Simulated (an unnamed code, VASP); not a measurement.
# InSb: VASP beside the unnamed code

```
In Sb
1.0
     3.04146    0.00000    0.00000
     0.00000    6.14685    0.00000
     0.00000    0.00000    3.13942
In Sb
1 1
Direct
  0.00000 0.00000 0.99752
  0.00000 0.50000 0.25248
```

Alike in both runs: task relaxation of cell and atoms; functional PBE; k mesh 14 × 8 × 14; occupations gaussian, width 0.1 eV; no spin polarisation.

|  | VASP | unnamed code |
| --- | --- | --- |
| version | VASP 6.6.1 | unnamed code |
| potentials or method | VASP PAW PBE potentials, release 64 (In_d, Sb), cutoff 600 eV | scalar-relativistic, plane waves, PAW |
| valence electrons in the cell | 18 | 28 |

```tsv
	VASP	unnamed code	unnamed code less VASP
gap on the k mesh at the Fermi level, each at its own relaxed structure (eV)	none	none	-
relaxed volume (Å³/atom)	29.43	29.78	+0.349
relaxed cell length with the largest relative difference (Å)	6.122	6.234	+0.1121
```

A gap of «none» marks a metal or a gap that the smearing closes. VASP's potentials hold 18 valence electrons a cell and the unnamed code's 28, so a difference there can come from the potentials and not from the codes.

Spin-orbit coupling is off throughout.

How long it took:

- unnamed code: 5.3 min of wall time on 2 threads of an Intel Xeon at 2.7 GHz, started by `dft run input.yaml --threads 2 --pin off --max-ram 5120MiB --backend cpu --events-out ev --progress --plain --runs-dir out`.

Each run was timed once on a shared host, so it is rough. The unnamed code's time covers its whole relaxation, of 12 steps. The unnamed code was a development build.
